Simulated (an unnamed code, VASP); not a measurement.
**Two plane-wave programs on SiGeTe2S2**

```
Si Ge Te S
1.0
     3.46309    0.00000    0.00000
     0.00000    3.46309    0.00000
     0.00000    0.00000   13.06197
Si Ge Te S
1 1 2 2
Direct
  0.50000 0.50000 0.00000
  0.00000 0.00000 0.00000
  0.00000 0.00000 0.21419
  0.00000 0.00000 0.78581
  0.50000 0.00000 0.50000
  0.00000 0.50000 0.50000
```

Alike in both runs: task relaxation of cell and atoms; functional PBE; k mesh 12 × 12 × 4; occupations gaussian, width 0.1 eV; no spin polarisation.

```csv
,VASP,unnamed code
version,VASP 6.6.1,unnamed code
potentials or method,"VASP PAW PBE potentials, release 64 (Si, Ge_d, Te, S)","scalar-relativistic, plane waves, PAW"
plane-wave cutoff (eV),600,420
valence electrons in the cell,42,62
```

The unnamed code gave:

| Quantity | Value |
| --- | --- |
| gap on the k mesh at the Fermi level, each at its own relaxed structure (eV) | none |
| relaxed volume (Å³/atom) | 26.42 |
| relaxed length of the cell vector where the two differ most in proportion (Å) | 13.477 |

Problem. Estimate VASP's values.

Solution. gap on the k mesh at the Fermi level, each at its own relaxed structure (eV): none; relaxed volume (Å³/atom): 26.10; relaxed length of the cell vector where the two differ most in proportion (Å): 13.312.

A gap of «none» marks a metal or a gap that the smearing closes. VASP's potentials hold 42 valence electrons a cell and the unnamed code's 62, so a difference there can come from the potentials and not from the codes.

Spin-orbit coupling is off throughout.

Time and hardware:

|  | VASP | unnamed code |
| --- | --- | --- |
| wall time | not given | 227 s |
| run on | 1 core | 1 thread |
| processor | Intel Xeon Platinum 8488C (Sapphire Rapids) | Arm Neoverse V1 |
| launch command | `mpirun -np 1 vasp_std > vasp.out` | `dft run input.yaml --threads 1 --pin off --max-ram 2560MiB --backend cpu --events-out ev --progress --plain --runs-dir out` |

Each time is that of a single run on a host shared with other jobs, which can slow it. The unnamed code's time covers its whole relaxation, of 7 steps. The unnamed code was a development build.
